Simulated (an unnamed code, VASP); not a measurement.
# Two plane-wave programs on Cu

The input INCAR:

```
PREC = Accurate
ENCUT = 820
EDIFF = 1E-6
ISMEAR = 0
SIGMA = 0.15
LREAL = False
LASPH = True
NELM = 120
ALGO = Normal
ISIF = 2
LWAVE = False
LCHARG = False
GGA = CA
NBANDS = 16
GGA_COMPAT = False
```

File KPOINTS:

```
regular mesh
0
Gamma
  22 22 22
```

POSCAR

```
Cu
1.0
   -1.4631000000      1.4631000000      1.3075500000
    1.4631000000     -1.4631000000      1.3075500000
    1.4631000000      1.4631000000     -1.3075500000
Cu
1
Direct
    0.0000000000      0.0000000000      0.0000000000
```

Input for the unnamed code:

```yaml
crystal:
  lattice:
    - [-1.4631, 1.4631, 1.30755]
    - [1.4631, -1.4631, 1.30755]
    - [1.4631, 1.4631, -1.30755]
  atoms:
    - { symbol: Cu, position: [0.0, 0.0, 0.0] }
basis:
  ecutwfc: 520.0
kpoints:
  mp_grid: { grid: [22, 22, 22] }
hamiltonian:
  xc: lda
  pseudopotentials: { kind: paw, paw: { folder: soft_1 } }
scf:
  occupations: { method: gaussian, width: 0.15 }
output:
  forces: true
  stress: true
  eigenvalues: true
```

Alike in both runs: task single point; functional LDA; k mesh 22 × 22 × 22; occupations gaussian, width 0.15 eV; no spin polarisation.

```csv
,VASP,unnamed code
version,VASP 6.6.1,unnamed code
potentials or method,"VASP PAW LDA potentials, release 64 (Cu_sv_GW)","scalar-relativistic, plane waves, PAW"
plane-wave cutoff (eV),820,520
valence electrons in the cell,19,19
```

The unnamed code gave:

- gap on the k mesh at the Fermi level (eV): none
- pressure (GPa): -4.0
- traceless stress, the component that is largest in VASP (GPa): 0.73

Q: Estimate VASP's values.

A: gap on the k mesh at the Fermi level (eV): none; pressure (GPa): -4.6; traceless stress, the component that is largest in VASP (GPa): 0.75.

The unnamed code warns that its potentials were made for another functional, while VASP's fit it. LDA's correlation is that of Perdew and Zunger in VASP and of Perdew and Wang (1992) in the unnamed code. A gap of «none» marks a metal or a gap that the smearing closes.

Time and hardware:

|  | unnamed code | VASP |
| --- | --- | --- |
| wall time | 3.4 s | not given |
| run on | 1 thread | 1 core |
| processor | AMD EPYC 9R45 (Zen 5) | Intel Xeon 6975P-C (Granite Rapids) |
| launch command | `dft run input.yaml --threads 1 --pin off --max-ram 2048MiB --backend cpu --events-out ev --progress --plain --runs-dir out` | `mpirun -np 1 vasp_std > vasp.out` |

Each run was timed once on a host shared with other jobs, which can slow it. A run may also have computed things that aren't shown. The unnamed code was a development build.
